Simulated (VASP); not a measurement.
# Sn (Fd-3m) in VASP: further runs

Sn is run at these levels: PBE; tasks: single point.

Everything below comes from runs of VASP 6.6.1. Logs are shortened: lines on timing, memory, paths and dates and some standing lists are left out, and cuts for length are marked.

## Step 1: The cell of the first run

It takes space group Fd-3m (No. 227, cubic). Conventional cell: a = 6.656 Å, b = 6.656 Å, c = 6.656 Å, α = 90.00°, β = 90.00°, γ = 90.00°. Sn (site symmetry -43m) has 4 Sn at 2.88 Å within 3.8 Å.

This isn't the form of Sn at room conditions, which is tetragonal (white tin).

## Step 2: Single point, PBE

Contents of INCAR:

```
SYSTEM = Sn
ALGO = Normal
EDIFF = 1E-6
ENCUT = 520
GGA = PE
ISIF = 2
ISMEAR = -1
LASPH = .TRUE.
LCHARG = .TRUE.
LELF = .TRUE.
LREAL = .FALSE.
LVHAR = .TRUE.
LWAVE = .FALSE.
NBANDS = 51
NELM = 80
PREC = Accurate
SIGMA = 0.02
```

Contents of KPOINTS:

```
k-points
0
G
  6 6 3
  0 0 0
```

Contents of POSCAR:

```
Sn
1.0
    0.0000000000      3.3279730280     -3.3279730280
   -3.3279730280      0.0000000000      3.3279730280
    6.6559460559      6.6559460559      6.6559460559
Sn
6
Direct
    0.3333333330      0.6666666670      0.2083333330
    0.6666666670      0.3333333330      0.5416666670
    0.0000000000      0.0000000000      0.8750000000
    0.0000000000      0.0000000000      0.1250000000
    0.3333333330      0.6666666670      0.4583333330
    0.6666666670      0.3333333330      0.7916666670
```

Potentials or basis: VASP PAW PBE potentials, release 64 (Sn_d).

On the command line:

```
$ cat potpaw_PBE.64/Sn_d/POTCAR > POTCAR
$ mpirun -np 1 vasp_std > vasp.out
```

OUTCAR:

```text
SYSTEM = Sn
   EDIFF = 1E-6
   ENCUT = 520
   GGA = PE
   ISIF = 2
   ISMEAR = -1
   LASPH = .TRUE.
   LREAL = .FALSE.
   NELM = 80
   PREC = Accurate

 ion  position               nearest neighbor table
   1  0.333  0.667  0.208-   4 2.88   5 2.88   4 2.88   4 2.88
   2  0.667  0.333  0.542-   6 2.88   5 2.88   5 2.88   5 2.88
   3  0.000  0.000  0.875-   6 2.88   4 2.88   6 2.88   6 2.88
   4  0.000  0.000  0.125-   1 2.88   3 2.88   1 2.88   1 2.88
   5  0.333  0.667  0.458-   1 2.88   2 2.88   2 2.88   2 2.88
   6  0.667  0.333  0.792-   3 2.88   2 2.88   3 2.88   3 2.88

  LATTYP: Found a hexagonal cell.
 ALAT       =     4.7064645914
 C/A-ratio  =     2.4494897427

  Lattice vectors:

 A1 = (   0.0000000000,   3.3279730280,  -3.3279730280)
 A2 = (  -3.3279730280,   0.0000000000,   3.3279730280)
 A3 = (   6.6559460559,   6.6559460559,   6.6559460559)

Analysis of symmetry for initial positions (statically):
=====================================================================
 Subroutine PRICEL returns following result:

  LATTYP: Found a face centered cubic cell.
 ALAT       =     6.6559460493

  Lattice vectors:

 A1 = (   3.3279730246,   3.3279730246,  -0.0000000000)
 A2 = (  -0.0000000034,   3.3279730246,   3.3279730280)
 A3 = (   3.3279730346,   0.0000000066,   3.3279730280)

   3 primitive cells build up your supercell.

 Routine SETGRP: Setting up the symmetry group for a
 hexagonal supercell.

 Subroutine GETGRP returns: Found 12 space group operations
 (whereof 12 operations were pure point group operations)
 out of a pool of 24 trial point group operations.

The static configuration has the point symmetry D_3d.

Analysis of symmetry for dynamics (positions and initial velocities):
=====================================================================
 Subroutine PRICEL returns following result:

  LATTYP: Found a face centered cubic cell.
 ALAT       =     6.6559460493

  Lattice vectors:

 A1 = (   3.3279730246,   3.3279730246,  -0.0000000000)
 A2 = (  -0.0000000034,   3.3279730246,   3.3279730280)
 A3 = (   3.3279730346,   0.0000000066,   3.3279730280)

   3 primitive cells build up your supercell.

 Routine SETGRP: Setting up the symmetry group for a
 hexagonal supercell.

 Subroutine GETGRP returns: Found 12 space group operations
 (whereof 12 operations were pure point group operations)
 out of a pool of 24 trial point group operations.

The dynamic configuration has the point symmetry D_3d.

 Subroutine INISYM returns: Found 12 space group operations
 (whereof 12 operations are pure point group operations),
 and found     3 'primitive' translations

----------------------------------------------------------------------------------------

                                     Primitive cell

  volume of cell :      73.7173

  direct lattice vectors                    reciprocal lattice vectors
     3.327973025  3.327973025 -0.000000000     0.150241602  0.150241603 -0.150241603
    -0.000000003  3.327973025  3.327973028    -0.150241602  0.150241602  0.150241602
     3.327973035  0.000000007  3.327973028     0.150241602 -0.150241602  0.150241602

  length of vectors
     4.706464587  4.706464589  4.706464596     0.260226089  0.260226089  0.260226089

  position of ions in fractional coordinates (direct lattice)
     0.875000000  0.875000000  0.875000000
     0.125000000  0.125000000  0.125000000

  ion indices of the primitive-cell ions
   primitive index   ion index
                 1           1
                 2           5

----------------------------------------------------------------------------------------

 KPOINTS: k-points

Automatic generation of k-mesh.
 Grid dimensions read from file:
 generate k-points for:    6    6    3

 Generating k-lattice:

  Cartesian coordinates                     Fractional coordinates (reciprocal lattice)
    -0.016693511  0.033387023 -0.016693511     0.166666667  0.000000000  0.000000000
    -0.033387023  0.016693511  0.016693511     0.000000000  0.166666667  0.000000000
     0.016693511  0.016693511  0.016693511     0.000000000  0.000000000  0.333333333

  Length of vectors
     0.040890585  0.040890585  0.028914010

  Shift w.r.t. Gamma in fractional coordinates (k-lattice)
     0.000000000  0.000000000  0.000000000

 Subroutine IBZKPT returns following result:
 ===========================================

 Found     17 irreducible k-points:

 Following reciprocal coordinates:
            Coordinates               Weight
  0.000000  0.000000  0.000000      1.000000
  0.166667  0.000000  0.000000      6.000000
  0.333333  0.000000  0.000000      6.000000
  0.500000  0.000000  0.000000      3.000000
  0.166667  0.166667  0.000000      6.000000
  0.333333  0.166667  0.000000     12.000000
[... 9 lines left out ...]
 -0.166667  0.500000  0.333333     12.000000
  0.333333  0.333333  0.333333      4.000000
   k-points           NKPTS =     17   k-points in BZ     NKDIM =     17   number of bands    NBANDS=     51
   number of dos      NEDOS =    301   number of ions     NIONS =      6
   total plane-waves  NPLWV = 116640
   dimension x,y,z NGX =    36 NGY =   36 NGZ =   90
   dimension x,y,z NGXF=    72 NGYF=   72 NGZF=  180
   ions per type =               6
   NGX,Y,Z   is equivalent  to a cutoff of  12.72, 12.72, 12.98 a.u.
   NGXF,Y,Z  is equivalent  to a cutoff of  25.43, 25.43, 25.96 a.u.
 SYSTEM =  Sn
   PREC   = accura    normal or accurate (medium, high low for compatibility)
   ISTART =      0    job   : 0-new  1-cont  2-samecut
   ICHARG =      2    charge: 1-file 2-atom 10-const
   ISPIN  =      1    spin polarized calculation?
   LNONCOLLINEAR =      F non collinear calculations
   LSORBIT =      F    spin-orbit coupling
   LASPH  =      T    aspherical Exc in radial PAW
   ENCUT  =  520.0 eV  38.22 Ry    6.18 a.u.   8.75  8.75 21.44*2*pi/ulx,y,z
   NELM   =     80;   NELMIN=  2; NELMDL= -5     # of ELM steps
   EDIFF  = 0.1E-05   stopping-criterion for ELM
   LREAL  =      F    real-space projection
   EDIFFG = 0.1E-04   stopping-criterion for IOM
   NSW    =      0    number of steps for IOM
   IBRION =     -1    ionic relax: 0-MD 1-quasi-New 2-CG
   NFREE  =      0    steps in history (QN), initial steepest desc. (CG)
   ISIF   =      2    stress and relaxation
   ISYM   =      2    0-nonsym 1-usesym 2-fastsym
   POTIM  = 0.5000    time-step for ionic-motion
   TEBEG  =    0.0;   TEEND  =   0.0 temperature during run
   PSTRESS=    0.0 pullay stress
   NELECT =      84.0000    total number of electrons
   NUPDOWN=      -1.0000    fix difference up-down
   EMIN   =  10.00;   EMAX   =-10.00  energy-range for DOS
   EFERMI =   0.00;   METHOD = LEGACY
   ISMEAR =    -1;   SIGMA  =   0.02  broadening in eV -4-tet -1-fermi 0-gaus
   EFERMI_NEDOS =   21; number of points for ismear=-14 and -15
   IALGO  =     38    algorithm
   IMIX   =      4    mixing-type and parameters
     AMIX     =   0.40;   BMIX     =  1.00
     AMIX_MAG =   1.60;   BMIX_MAG =  1.00
  volume/ion in A,a.u.               =      36.86       248.73
  Fermi-wavevector in a.u.,A,eV,Ry     =   1.185599  2.240457 19.124951  1.405644
  Thomas-Fermi vector in A             =   2.321789
   LORBIT       =      0    0 simple, 1 ext, 2 COOP (PROOUT), +10 PAW based schemes
   GGA     = PE    functional components
   LHFCALC =     F    Hartree Fock is set to
   AEXX    =    0.0000 exact exchange contribution
   IVDW    =     0    specifies the selected vdW correction
   LEPSILON=     F    determine dielectric tensor
   LRPA    =     F    only Hartree local field effects (RPA)
 non-spin polarized calculation
  energy-cutoff  :      520.00
  volume of cell :      221.15
 maximum number of plane-waves:      5988
 NGX is ok and might be reduce to    36

 number of electron      84.0000060 magnetization

 Free energy of the ion-electron system (eV)
  ---------------------------------------------------
  ext. energy  EPLUGINS =         0.00000000
  ---------------------------------------------------
  free energy    TOTEN  =       -23.03164083 eV

  energy without entropy =      -23.03096471  energy(sigma->0) =      -23.03130277

 E-fermi :   4.8201     XC(G=0):  -8.5443

 val. band max:        4.7546660803   @ k =   0.0000   0.0000   0.3333
 cond. band min:       4.8931812957   @ k =   0.0000   0.3333   0.3333
 fundamental gap:      0.1385152154
 Fermi energy:         4.8201126646

 k-point     1 :       0.0000    0.0000    0.0000
  band No.  band energies     occupation
      1     -16.7022      2.00000
      2     -16.7022      2.00000
      3     -16.7022      2.00000
      4     -16.7022      2.00000
      5     -16.6796      2.00000
      6     -16.6757      2.00000
[... 43 lines left out ...]
     50       8.0269      0.00000
     51       8.0269      0.00000

 k-point     2 :       0.1667    0.0000    0.0000
  band No.  band energies     occupation
      1     -16.7174      2.00000
      2     -16.7169      2.00000
      3     -16.7108      2.00000
      4     -16.7045      2.00000
      5     -16.6927      2.00000
      6     -16.6853      2.00000
[... 43 lines left out ...]
     50       8.2911      0.00000
     51       8.2922      0.00000

 k-point     3 :       0.3333    0.0000    0.0000
  band No.  band energies     occupation
      1     -16.7306      2.00000
      2     -16.7224      2.00000
      3     -16.7147      2.00000
      4     -16.7140      2.00000
      5     -16.7117      2.00000
      6     -16.6988      2.00000
[... 43 lines left out ...]
     50       8.9445      0.00000
     51       9.2924      0.00000
[... 649 lines left out ...]
 k-point    16 :      -0.1667    0.5000    0.3333
  band No.  band energies     occupation
      1     -16.7363      2.00000
      2     -16.7256      2.00000
      3     -16.7252      2.00000
      4     -16.7185      2.00000
      5     -16.7184      2.00000
      6     -16.7139      2.00000
[... 43 lines left out ...]
     50       8.9341      0.00000
     51       9.6939      0.00000

 k-point    17 :       0.3333    0.3333    0.3333
  band No.  band energies     occupation
      1     -16.7342      2.00000
      2     -16.7342      2.00000
      3     -16.7342      2.00000
      4     -16.7235      2.00000
      5     -16.7235      2.00000
      6     -16.7235      2.00000
[... 43 lines left out ...]
     50       9.5333      0.00000
     51       9.5570      0.00000

------------------------ aborting loop because EDIFF is reached ----------------------------------------

  FORCE on cell =-STRESS in cart. coord.  units (eV):
  Direction    XX          YY          ZZ          XY          YZ          ZX
  --------------------------------------------------------------------------------------
  -------------------------------------------------------------------------------------
  Total       -0.0727347     -0.0727347     -0.0727347     -0.1470368     -0.1470368     -0.1470368
  in kB       -0.5269403     -0.5269403     -0.5269403     -1.0652367     -1.0652367     -1.0652367
  external PRESSURE =      -0.5269403 kB  Pullay stress =       0.0000000 kB

 VOLUME and BASIS-vectors are now :
 -----------------------------------------------------------------------------
  energy-cutoff  :      520.00
  volume of cell :      221.15
      direct lattice vectors                 reciprocal lattice vectors
     0.000000000  3.327973028 -3.327973028    -0.100161068  0.200322136 -0.100161068
    -3.327973028  0.000000000  3.327973028    -0.200322136  0.100161068  0.100161068
     6.655946056  6.655946056  6.655946056     0.050080534  0.050080534  0.050080534

 POSITION                                       TOTAL-FORCE (eV/Angst)
 -----------------------------------------------------------------------------------
     -0.83199      2.49598      2.49598        -0.028083     -0.028083     -0.028083
      2.49598      5.82395      2.49598        -0.028083     -0.028083     -0.028083
      5.82395      5.82395      5.82395        -0.028083     -0.028083     -0.028083
      0.83199      0.83199      0.83199         0.028083      0.028083      0.028083
      0.83199      4.15997      4.15997         0.028083      0.028083      0.028083
      4.15997      7.48794      4.15997         0.028083      0.028083      0.028083
 -----------------------------------------------------------------------------------
    total drift:                               -0.000000     -0.000000     -0.000000

  FREE ENERGIE OF THE ION-ELECTRON SYSTEM (eV)
  ---------------------------------------------------
  free  energy   TOTEN  =       -23.0316408257 eV

  energy  without entropy=      -23.0309647057  energy(sigma->0) =      -23.03130277
```

Wall time 2 min (1 thread of AMD EPYC 9R45 (Zen 5), shared host); peak memory 0.37 GiB.

Results:

* Free energy: -23.0316 eV
* Pressure: -0.1 GPa
* Band gap on the k mesh: zero (bands 42 and 43 overlap by 0.14 eV)

Caveat: spin-orbit coupling is left out, which moves the levels of the heavy elements.

[end of part 1 of 2]

The gap in the log of VASP goes by the Fermi energy; the results here count the filled bands.